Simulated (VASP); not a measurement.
Crystal: CrN2.

```
Cr N
1.0
    -1.37810    1.37810    3.38066
     1.37810   -1.37810    3.38066
     1.37810    1.37810   -3.38066
Cr N
1 2
Direct
  0.00000 0.00000 0.00000
  0.66500 0.66500 0.00000
  0.33500 0.33500 0.00000
```

- Program: VASP 6.6.1
- Task: relaxation of cell and atoms
- Functional: PBE
- Potentials or basis: VASP PAW PBE potentials, release 64 (Cr_pv, N)
- Cutoff: 600 eV
- k mesh: 8 × 8 × 8
- Occupations: gaussian, width 0.1 eV
- Spin: no spin polarisation

At the start: pressure -34.5 GPa; volume 8.56 Å³/atom.

Problem. How do energy, volume and symmetry change on relaxing?

Solution. Over 30 steps the energy falls by 447.9 meV/atom and the volume is 10.27 Å³/atom (+19.9 %); space group I4/mmm (No. 139, to 0.05 Å).

The path:
```csv
step,energy change (eV),largest force (eV/Å),pressure (GPa),volume (Å³)
1,0.0000,1.4018,-34.54,25.68
2,-0.0752,0.1790,60.36,19.40
3,-0.5229,0.8127,1.26,22.11
4,-0.5234,0.7946,2.70,22.02
5,-0.5814,0.6704,2.09,22.19
6,-0.7380,0.7652,3.81,22.72
7,-0.7017,3.8205,30.23,23.81
8,-0.8059,0.6575,5.94,22.93
9,-0.9124,0.0299,13.68,23.37
10,-0.9020,0.8733,18.41,23.54
11,-0.9148,0.1600,14.77,23.41
12,-0.9440,0.3898,13.33,23.78
13,-0.9664,1.3038,11.70,24.71
14,-1.0267,0.7998,5.01,25.43
15,-1.0763,0.0729,-5.87,26.86
16,-1.1244,0.1354,-4.99,26.89
17,-1.2333,0.2342,-1.00,26.94
18,-1.2266,0.1608,12.90,26.86
19,-1.2734,0.2259,4.78,26.94
20,-1.2733,0.2244,5.39,26.93
21,-1.2918,0.4443,2.30,27.59
22,-1.3015,0.7744,-2.30,28.73
23,-1.3150,0.6660,-1.86,29.10
24,-1.3323,0.4439,-0.84,29.78
25,-1.3373,0.1109,2.13,31.15
26,-1.3401,0.1055,0.94,30.62
27,-1.3428,0.0731,0.11,30.75
28,-1.3435,0.0433,-0.60,30.85
29,-1.3437,0.0490,0.16,30.78
30,-1.3437,0.0212,-0.12,30.80
```

Final structure:
```
CELL_PARAMETERS angstrom
-1.34113 1.34113 4.28131
1.34113 -1.34113 4.28131
1.34113 1.34113 -4.28131
ATOMIC_POSITIONS crystal
Cr 0.00000 0.00000 0.00000
N 0.58726 0.58726 0.00000
N 0.41274 0.41274 0.00000
```

Caveat: the k points lie up to 0.41 Å⁻¹ apart in the final cell; the volume moved by over 15 % at a fixed basis, so the end points are rough; the run has no spin polarisation.

Run time: the PBE cell relaxation behind this (3 atoms in its input) took 18 min on one MPI rank of AMD EPYC 7R43 (Zen 3). Command: `mpirun -np 1 vasp_std > vasp.out`. The host was shared with other jobs.
